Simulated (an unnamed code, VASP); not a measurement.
## Zn6O in VASP and in the unnamed code

Contents of INCAR:

```
SYSTEM = Zn6O
ALGO = Normal
EDIFF = 1E-7
EDIFFG = -0.08
ENCUT = 600
GGA = PE
IBRION = 2
ISIF = 3
ISMEAR = 0
LASPH = .TRUE.
LCHARG = .FALSE.
LREAL = .FALSE.
LWAVE = .FALSE.
NELM = 80
NSW = 36
PREC = Accurate
SIGMA = 0.2
```

KPOINTS

```
k-points
0
G
  4 4 2
  0 0 0
```

Contents of POSCAR:

```
Zn6O
1.0
    4.7000000000      0.0000000000      0.0000000000
   -2.3500000000      4.0703194000      0.0000000000
    0.0000000000      0.0000000000      9.6600000000
Zn O
12 2
Direct
    0.0000033300      0.6666966700      0.3750000000
    0.3333033300      0.9999966700      0.1250000000
    0.6666933300      0.9999966700      0.3750000000
    0.0000033300      0.3333066700      0.1250000000
    0.3333033300      0.3333066700      0.3750000000
    0.6666933300      0.6666966700      0.1250000000
    0.6666966700      0.6666933300      0.6250000000
    0.9999966700      0.6666933300      0.8750000000
    0.3333066700      0.3333033300      0.8750000000
    0.9999966700      0.3333033300      0.6250000000
    0.3333066700      0.0000033300      0.6250000000
    0.6666966700      0.0000033300      0.8750000000
    0.3333333300      0.6666666700      0.2500000000
    0.6666666700      0.3333333300      0.7500000000
```

Input for the unnamed code:

```yaml
crystal:
  lattice:
    - [4.7, 0.0, 0.0]
    - [-2.35, 4.0703194, 0.0]
    - [0.0, 0.0, 9.66]
  atoms:
    - { symbol: Zn, position: [3.33e-06, 0.66669667, 0.375] }
    - { symbol: Zn, position: [0.33330333, 0.99999667, 0.125] }
    - { symbol: Zn, position: [0.66669333, 0.99999667, 0.375] }
    - { symbol: Zn, position: [3.33e-06, 0.33330667, 0.125] }
    - { symbol: Zn, position: [0.33330333, 0.33330667, 0.375] }
    - { symbol: Zn, position: [0.66669333, 0.66669667, 0.125] }
    - { symbol: Zn, position: [0.66669667, 0.66669333, 0.625] }
    - { symbol: Zn, position: [0.99999667, 0.66669333, 0.875] }
    - { symbol: Zn, position: [0.33330667, 0.33330333, 0.875] }
    - { symbol: Zn, position: [0.99999667, 0.33330333, 0.625] }
    - { symbol: Zn, position: [0.33330667, 3.33e-06, 0.625] }
    - { symbol: Zn, position: [0.66669667, 3.33e-06, 0.875] }
    - { symbol: O, position: [0.33333333, 0.66666667, 0.25] }
    - { symbol: O, position: [0.66666667, 0.33333333, 0.75] }
basis:
  ecutwfc: 420
kpoints:
  mp_grid: { grid: [4, 4, 2] }
hamiltonian:
  xc: pbe
scf:
  occupations: { method: gaussian, width: 0.2 }
  lower_state_search: "off"
output:
  forces: true
  stress: true
  eigenvalues: true
relax:
  adjacent_minimum: "off"
  f_tol: 0.08
  max_steps: 16
  cell: { stress_tol: 0.8 }
```

Alike in both runs: task relaxation of cell and atoms; functional PBE; k mesh 4 × 4 × 2; occupations gaussian, width 0.2 eV; no spin polarisation.

```csv
,VASP,unnamed code
version,VASP 6.6.1,unnamed code
potentials or method,"VASP PAW PBE potentials, release 64 (Zn, O)","scalar-relativistic, plane waves, PAW"
plane-wave cutoff (eV),600,420
valence electrons in the cell,156,156
```

```csv
,VASP,unnamed code,unnamed code less VASP
"gap on the k mesh at the Fermi level, each at its own relaxed structure (eV)",none,none,-
relaxed volume (Å³/atom),14.42,14.33,-0.097
relaxed length of the cell vector where the two differ most in proportion (Å),8.922,8.989,+0.0664
```

A gap of «none» marks a metal or a gap that the smearing closes.

The k mesh is coarse, so the values compare programs but aren't converged.

Time and hardware:

- unnamed code: 67 s of wall time on 1 thread of an Arm Neoverse V2, started by `dft run input.yaml --threads 1 --pin off --max-ram 2560MiB --backend cpu --events-out ev --progress --plain --runs-dir out`.

Each run was timed once on a host shared with other jobs, which can slow it. The unnamed code's time covers its whole relaxation, of 6 steps. The unnamed code was a development build. These times show the scale of the cost.
